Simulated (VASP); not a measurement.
# InP3 (P1) in VASP: a series of runs

The runs below take InP3 through single point, with PBEsol.

All numbers are computed with VASP 6.6.1; they aren't measurements. Logs are shortened: lines on timing, memory, paths and dates and some standing lists are left out, and cuts for length are marked.

## (1) The cell of the first run

The typed cell holds 8 atoms: a = 5.446 Å, b = 5.452 Å, c = 5.402 Å, α = 87.69°, β = 87.45°, γ = 85.91°.

## (2) Single point, PBEsol

Input file INCAR:

```
SYSTEM = InP3
ALGO = Normal
EDIFF = 1E-6
ENCUT = 520
GGA = PS
ISIF = 2
ISMEAR = 0
LASPH = .True.
LCHARG = .False.
LREAL = .False.
LWAVE = .False.
NBANDS = 38
NELM = 80
PREC = Accurate
SIGMA = 0.1
```

Input file KPOINTS:

```
k-points
0
Gamma
  1 1 1
  0 0 0
```

Input file POSCAR:

```
InP3
1.0
    3.7112249298      2.2049459862      3.3208411059
   -3.7151252687      2.2166837852      3.3175896774
    0.0082150627     -4.3148420407      3.2495249514
In P
2 6
Direct
    0.2917556825      0.2942529914      0.2842285929
    0.7255756535      0.7059025913      0.7395448440
    0.8066857605      0.2398615404      0.7868970146
    0.8136089673      0.7802017762      0.2184583200
    0.2600037151      0.7757630958      0.8034284740
    0.2314312501      0.7739550319      0.1707500788
    0.7350736823      0.1721310496      0.1975713526
    0.1960517913      0.2018682903      0.7690993099
```

Potentials or basis: VASP PAW PBE potentials, release 64 (In_d, P).

Started as:

```bash
> cat potpaw_PBE.64/In_d/POTCAR potpaw_PBE.64/P/POTCAR > POTCAR
> mpirun -np 1 vasp_gam > vasp.out
```

OUTCAR:

```text
SYSTEM = InP3
   EDIFF = 1E-6
   ENCUT = 520
   GGA = PS
   ISIF = 2
   ISMEAR = 0
   LASPH = .True.
   LREAL = .False.
   NELM = 80
   PREC = Accurate

 ion  position               nearest neighbor table
   1  0.292  0.294  0.284-   7 2.49   6 2.66   8 2.68   8 2.92   6 2.97   7 3.21
   2  0.726  0.706  0.740-   5 2.55   3 2.55   4 2.70   4 2.85   3 3.00   5 3.00   6 3.49
   3  0.807  0.240  0.787-   8 2.11   7 2.26   2 2.55   2 3.00
   4  0.814  0.780  0.218-   7 2.15   6 2.28   2 2.70   2 2.85
   5  0.260  0.776  0.803-   6 1.98   8 2.33   2 2.55   2 3.00
   6  0.231  0.774  0.171-   5 1.98   4 2.28   1 2.66   1 2.97   2 3.49
   7  0.735  0.172  0.198-   4 2.15   3 2.26   1 2.49   1 3.21
   8  0.196  0.202  0.769-   3 2.11   5 2.33   1 2.68   1 2.92

  Warning from LATTYP: Got some problem with cell dimensions!
  Tried to take original basis but could not verify dimensions!
  LATTYP: Found a triclinic cell.
 ALAT       =     5.4463715382
 B/A-ratio  =     1.3635427062
 C/A-ratio  =     1.8156185695
 COS(alpha) =     0.0008570639
 COS(beta)  =     0.6143682997
 COS(gamma) =     0.6810385235

  Lattice vectors:

 A1 = (  -3.7112249298,  -2.2049459862,  -3.3208411059)
 A2 = (  -7.4263501985,   0.0117377990,  -0.0032514285)
 A3 = (  -0.0043147238,  -0.1067877307,  -9.8879557347)

Analysis of symmetry for initial positions (statically):
=====================================================================
 Subroutine PRICEL returns:
 Original cell was already a primitive cell.

 Routine SETGRP: Setting up the symmetry group for a
 triclinic supercell.

 Subroutine GETGRP returns: Found  1 space group operations
 (whereof  1 operations were pure point group operations)
 out of a pool of  2 trial point group operations.

The static configuration has the point symmetry C_1 .

Analysis of symmetry for dynamics (positions and initial velocities):
=====================================================================
 Subroutine PRICEL returns:
 Original cell was already a primitive cell.

 Routine SETGRP: Setting up the symmetry group for a
 triclinic supercell.

 Subroutine GETGRP returns: Found  1 space group operations
 (whereof  1 operations were pure point group operations)
 out of a pool of  2 trial point group operations.

The dynamic configuration has the point symmetry C_1 .

 Subroutine INISYM returns: Found  1 space group operations
 (whereof  1 operations are pure point group operations),
 and found     1 'primitive' translations

[... 89 lines left out ...]
   ISYM   =      2    0-nonsym 1-usesym 2-fastsym
   POTIM  = 0.5000    time-step for ionic-motion
   TEBEG  =    0.0;   TEEND  =   0.0 temperature during run
   PSTRESS=    0.0 pullay stress
   NELECT =      56.0000    total number of electrons
   NUPDOWN=      -1.0000    fix difference up-down
   EMIN   =  10.00;   EMAX   =-10.00  energy-range for DOS
   EFERMI =   0.00;   METHOD = LEGACY
   ISMEAR =     0;   SIGMA  =   0.10  broadening in eV -4-tet -1-fermi 0-gaus
   EFERMI_NEDOS =   21; number of points for ismear=-14 and -15
   IALGO  =     38    algorithm
   IMIX   =      4    mixing-type and parameters
     AMIX     =   0.40;   BMIX     =  1.00
     AMIX_MAG =   1.60;   BMIX_MAG =  1.00
  volume/ion in A,a.u.               =      19.96       134.72
  Fermi-wavevector in a.u.,A,eV,Ry     =   1.154409  2.181516 18.131935  1.332660
  Thomas-Fermi vector in A             =   2.291045
   LORBIT       =      0    0 simple, 1 ext, 2 COOP (PROOUT), +10 PAW based schemes
   GGA     = PS    functional components
   LHFCALC =     F    Hartree Fock is set to
   AEXX    =    0.0000 exact exchange contribution
   IVDW    =     0    specifies the selected vdW correction
   LEPSILON=     F    determine dielectric tensor
   LRPA    =     F    only Hartree local field effects (RPA)
 non-spin polarized calculation
 Gauss-broadening in eV      SIGMA  =   0.10
  energy-cutoff  :      520.00
  volume of cell :      159.71
 maximum number of plane-waves:      2138
 NGX is ok and might be reduce to    42
   NGX = 21   NGY = 21   NGZ = 21

 number of electron      56.0000004 magnetization

 Free energy of the ion-electron system (eV)
  ---------------------------------------------------
  ext. energy  EPLUGINS =         0.00000000
  ---------------------------------------------------
  free energy    TOTEN  =       -40.91763917 eV

  energy without entropy =      -40.91603185  energy(sigma->0) =      -40.91683551

 E-fermi :   6.2825     XC(G=0): -10.2658

 val. band max:        6.0762059070   @ k =   0.0000   0.0000   0.0000
 cond. band min:       6.4890540194   @ k =   0.0000   0.0000   0.0000
 fundamental gap:      0.4128481123
 Fermi energy:         6.2824689383

 k-point     1 :       0.0000    0.0000    0.0000
  band No.  band energies     occupation
      1      -7.8914      2.00000
      2      -7.8354      2.00000
      3      -7.7623      2.00000
      4      -7.6360      2.00000
      5      -7.6189      2.00000
      6      -7.6049      2.00000
[... 30 lines left out ...]
     37      12.8893      0.00000
     38      13.3826      0.00000

------------------------ aborting loop because EDIFF is reached ----------------------------------------

  FORCE on cell =-STRESS in cart. coord.  units (eV):
  Direction    XX          YY          ZZ          XY          YZ          ZX
  --------------------------------------------------------------------------------------
  -------------------------------------------------------------------------------------
  Total        4.1866633     11.8320410    -15.3645963     -0.6859604     -5.4282499      1.1590459
  in kB       41.9995804    118.6961348   -154.1338637     -6.8813867    -54.4548720     11.6272646
  external PRESSURE =       2.1872838 kB  Pullay stress =       0.0000000 kB

 VOLUME and BASIS-vectors are now :
 -----------------------------------------------------------------------------
  energy-cutoff  :      520.00
  volume of cell :      159.71
      direct lattice vectors                 reciprocal lattice vectors
     3.711224930  2.204945986  3.320841106     0.134731497  0.075759833  0.100256158
    -3.715125269  2.216683785  3.317589677    -0.134580518  0.075339014  0.100378220
     0.008215063 -4.314842041  3.249524951    -0.000288951 -0.154339576  0.102800098

 POSITION                                       TOTAL-FORCE (eV/Angst)
 -----------------------------------------------------------------------------------
     -0.00808      0.06917      2.86869        -0.603518     -0.295129     -2.915593
      0.07633     -0.02640      7.15459        -0.009207      1.072112      2.661546
      2.10914     -1.08494      6.03168        -0.424691     -1.915243     -2.101704
      0.12273      2.58081      6.00014         0.376194     -0.911026     -0.842575
     -1.91052     -1.17375      6.04786        -1.112064      3.962744     -3.129600
     -2.01504      1.48915      3.89107         0.052660     -4.423987      2.875549
      2.09016      1.14987      3.65414         0.367360      1.839341      2.003575
     -0.01606     -2.43878      3.81998         1.353266      0.671188      1.448802
 -----------------------------------------------------------------------------------
    total drift:                               -0.000014      0.000304      0.000245

  FREE ENERGIE OF THE ION-ELECTRON SYSTEM (eV)
  ---------------------------------------------------
  free  energy   TOTEN  =       -40.9176391702 eV

  energy  without entropy=      -40.9160318526  energy(sigma->0) =      -40.91683551
```

It took 14 s on 1 thread of Intel Xeon 8259CL, shared host; peak memory 0.22 GiB.

What came out:

```
Free energy   : -40.9176 eV
Pressure      : 0.2 GPa
Largest force : 5.277 eV/Å
```

Forces in eV/Å, atoms in the order of the input:
```
In  -0.604 -0.295 -2.916
In  -0.009  1.072  2.662
P   -0.425 -1.915 -2.102
P    0.376 -0.911 -0.843
P   -1.112  3.963 -3.130
P    0.053 -4.424  2.876
P    0.367  1.839  2.004
P    1.353  0.671  1.449
```

Levels at points of the mesh, in eV from the Fermi level:
```tsv
k point	band 26	band 27	band 28	band 29	band 30	band 31
(0.00, 0.00, 0.00)	-1.27	-0.44	-0.21	0.21	0.29	1.91
```

Caveat: the k points lie up to 1.17 Å⁻¹ apart; the PAW data sets were made with another functional, which shifts forces and pressure a little; spin-orbit coupling is left out, which moves the levels of the heavy elements.

## (3) Single point, PBEsol

Input file INCAR:

```
PREC     = Accurate       # precision mode
ENCUT    = 520            # plane-wave cutoff, eV
EDIFF    = 1E-7           # SCF threshold, eV
ISMEAR   = 0              # smearing method
SIGMA    = 0.1            # smearing width, eV
LREAL    = False          # projectors in reciprocal space
LASPH    = True           # aspherical terms in the spheres
NELM     = 60             # most SCF steps
ALGO     = Normal         # electronic algorithm
ISIF     = 2              # what is computed and relaxed
LWAVE    = False          # write WAVECAR
LCHARG   = False          # write CHGCAR
GGA      = PS             # functional
NBANDS   = 38             # bands
```

Input file KPOINTS:

```
Automatic mesh
0
Gamma
  2 2 2
```

POSCAR is that of step 2.

Potentials or basis: VASP PAW PBE potentials, release 64 (In_d, P).

Started as:

```bash
> cat potpaw_PBE.64/In_d/POTCAR potpaw_PBE.64/P/POTCAR > POTCAR
> mpirun -np 1 vasp_std > vasp.out
```

It took 67 s on 1 thread of Intel Xeon 8259CL, shared host; peak memory 0.25 GiB.

The run converged. Its results:

```
Free energy            : -39.5118 eV
Pressure               : 4.8 GPa
Largest force          : 3.471 eV/Å
Band gap on the k mesh : zero (bands 28 and 29 overlap by 0.43 eV)
```

Forces in eV/Å, atoms in the order of the input:
```
In  -0.584 -0.396 -0.911
In  -0.049  0.947  0.369
P    0.031 -1.086 -0.853
P    0.018 -0.395  0.322
P   -0.856  2.820 -1.499
P   -0.216 -3.144  1.453
P    0.713  1.074  0.877
P    0.943  0.180  0.241
```

Stress tensor (GPa, compression positive):
```
 4.55  1.86  1.94
 1.86  4.43 -0.89
 1.94 -0.89  5.36
```

Levels at points of the mesh, in eV from the Fermi level:
```tsv
k point	band 25	band 26	band 27	band 28	band 29	band 30	band 31	band 32
(0.00, 0.00, 0.00)	-2.20	-1.86	-0.92	-0.70	-0.29	-0.04	1.47	1.89
(0.50, 0.00, 0.00)	-2.27	-1.60	-1.38	-1.19	0.02	1.90	2.50	2.86
(0.00, 0.50, 0.00)	-2.36	-1.63	-1.06	-0.90	0.22	2.12	2.40	2.72
(0.50, 0.50, 0.00)	-1.66	-1.02	-0.88	-0.23	0.84	0.99	2.31	2.65
(0.00, 0.00, 0.50)	-2.77	-1.50	-1.35	-0.49	0.79	2.08	2.75	3.08
(0.50, 0.00, 0.50)	-1.53	-1.06	-0.60	-0.18	1.18	1.35	2.49	2.65
(0.00, 0.50, 0.50)	-1.33	-0.66	-0.58	-0.01	1.32	1.42	2.19	2.61
(0.50, 0.50, 0.50)	-0.41	-0.26	0.03	0.14	1.08	1.36	1.60	1.80
```

Caveat: the k points lie up to 0.58 Å⁻¹ apart; semilocal functionals underestimate gaps, so a narrow gap can read as zero; the PAW data sets were made with another functional, which shifts forces and pressure a little; spin-orbit coupling is left out, which moves the levels of the heavy elements.
